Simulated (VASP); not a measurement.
**MnS: single point with PBE+U**

The system is MnS.

```xyz
2
Lattice="0.0000 2.6045 2.6045 2.6045 0.0000 2.6045 2.6045 2.6045 0.0000" Properties=species:S:1:pos:R:3 pbc="T T T"
Mn    0.0000    0.0000    0.0000
S     2.6045    2.6045    2.6045
```

```yaml
Program: VASP 6.6.1
Task: single point
Functional: PBE
Potentials_or_basis: VASP PAW PBE potentials, release 64 (Mn_pv, S)
Cutoff: 520 eV
k_mesh: 12 × 12 × 12
Occupations: gaussian, width 0.1 eV
Spin: collinear spin, ferromagnetic start
Starting_moments: "[4.0, 0.0] μB"
Hubbard_terms: Mn d U = 2.0 eV
Dipole_correction: no
Further_INCAR_settings: ALGO = Normal; EDIFF = 1e-06; NBANDS = 20
```

* Pressure: 2.3 GPa
* Band gap on the k mesh: zero (filled and empty bands overlap)
* Net moment: 4.98 μB per cell
* Site moments: Mn +4.50; S +0.12 μB
* Valence electrons inside the program's atomic spheres: Mn 11.29; S 3.77

Levels at points of the mesh, in eV from the Fermi level:
Spin up:
```
           k point  band 10  band 11  band 12  band 13  band 14  band 15
(0.00, 0.00, 0.00)    -1.77    -1.77    -1.77     1.71     8.41     8.41
(0.50, 0.00, 0.00)    -3.36     0.01     0.01     2.80     5.35     5.35
(0.50, 0.50, 0.00)    -3.41    -3.41    -3.24     0.78     5.19    10.19
```
Spin down:
```
           k point  band 4  band 5  band 6  band 7  band 8  band 9  band 10  band 11
(0.00, 0.00, 0.00)  -14.18   -1.54   -1.54   -1.54    1.07    1.07     1.09     1.09
(0.50, 0.00, 0.00)  -12.88   -6.28   -3.08   -3.08    2.19    2.19     2.34     3.40
(0.50, 0.50, 0.00)  -12.70   -5.49   -3.08   -3.08   -0.21    1.55     2.11     2.47
```

Eigenvalues of the final occupation matrices:
```tsv
site	spin	trace	eigenvalues
site 1 d	1	4.67	0.93 0.93 0.93 0.95 0.95
site 1 d	2	0.25	0.02 0.02 0.02 0.09 0.09
```

Run time: 67 s on 1 thread of Intel(R) Xeon(R) Platinum 8488C (Sapphire Rapids) (shared host), peak memory 0.22 GiB.

Caveat: a cell with one magnetic atom can't hold antiferromagnetic order, which such compounds often take. The state reached can hang on the start; a lower one may exist.
